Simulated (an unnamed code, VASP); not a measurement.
## One calculation of MgSe, two programs

```
CELL_PARAMETERS angstrom
0.00000 2.93563 2.93563
2.93563 0.00000 2.93563
2.93563 2.93563 0.00000
ATOMIC_POSITIONS crystal
Mg 0.00000 0.00000 0.00000
Se 0.25000 0.25000 0.25000
```

Alike in both runs: functional LDA; k mesh 8 × 8 × 8; occupations gaussian, width 0.02 eV; no spin polarisation.

The unnamed code relaxed the structure, and its values are those at the end. VASP's run is a single point on that final structure, the one shown.

|  | VASP | unnamed code |
| --- | --- | --- |
| version | VASP 6.6.1 | unnamed code |
| potentials or method | VASP PAW LDA potentials, release 64 (Mg, Se), cutoff 600 eV | scalar-relativistic, plane waves, PAW |
| valence electrons in the cell | 8 | 26 |

The unnamed code gave:

```
gap on the k mesh at the Fermi level (eV) : 2.55
least direct gap on the mesh (eV)         : 2.55
pressure (GPa)                            : 0.0
```

Problem. What did VASP give for the same quantities?

Solution. gap on the k mesh at the Fermi level (eV): 2.57; least direct gap on the mesh (eV): 2.57; pressure (GPa): -0.2.

The unnamed code warns that its potentials were made for another functional, while VASP's fit it. LDA's correlation is that of Perdew and Zunger in VASP and of Perdew and Wang (1992) in the unnamed code. VASP's potentials hold 8 valence electrons a cell and the unnamed code's 26, so a difference there can come from the potentials and not from the codes.

Time and hardware:

|  | unnamed code | VASP |
| --- | --- | --- |
| wall time | 4.7 s | not given |
| run on | 4 threads | 1 core |
| processor | Intel Xeon Platinum 8375C (Ice Lake) | Intel Xeon Platinum 8488C (Sapphire Rapids) |
| launch command | `dft run input.yaml --threads 4 --pin off --max-ram 10240MiB --backend cpu --events-out ev --progress --plain --runs-dir out` | `mpirun -np 1 vasp_std > vasp.out` |

Each time is that of a single run on a host shared with other jobs, which can slow it. The unnamed code's time covers its whole relaxation, of 4 steps. The unnamed code was a development build.
